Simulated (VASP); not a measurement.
Here is a VASP 6.6.1 calculation.

Contents of INCAR:

```
SYSTEM = P
  PREC = Accurate
  ENCUT = 600
  EDIFF = 1E-6
  ISMEAR = 0
  SIGMA = 0.1
  LREAL = .FALSE.
  LASPH = .TRUE.
  NELM = 60
  ALGO = Normal
  ISIF = 3
  LWAVE = .FALSE.
  LCHARG = .FALSE.
  GGA = PE
  IVDW = 12
  IBRION = 2
  NSW = 100
  EDIFFG = -0.005
```

Contents of KPOINTS:

```
regular mesh
0
G
  14 14 10
  0 0 0
```

POSCAR

```
P
1.0
    1.6702700791     -5.0727827396      0.0000000000
    1.6702700791      5.0727827396      0.0000000000
    0.0000000000      0.0000000000      4.1414664022
P
4
Direct
    0.1069029507      0.8930970493      0.9288511740
    0.6069029507      0.3930970493      0.5711488260
    0.8930970493      0.1069029507      0.0711488260
    0.3930970493      0.6069029507      0.4288511740
```

Potentials or basis: VASP PAW PBE potentials, release 64 (P).

The run is started by

```bash
$ cat potpaw_PBE.64/P/POTCAR > POTCAR
$ mpirun -np 1 vasp_std > vasp.out
```

(1) Predict the band gap on the k mesh.

(2) What does it give for the dispersion energy per atom?

(3) Estimate the relaxed volume.

## Answers

(1) zero (bands 10 and 11 overlap by 0.25 eV).

(2) -0.397 eV.

(3) 17.66 Å³/atom.

The PBE+D3(BJ) cell relaxation behind this (4 atoms in its input) took 61 min of wall time on one MPI rank of Intel Xeon 8259CL. The host was shared with other jobs.
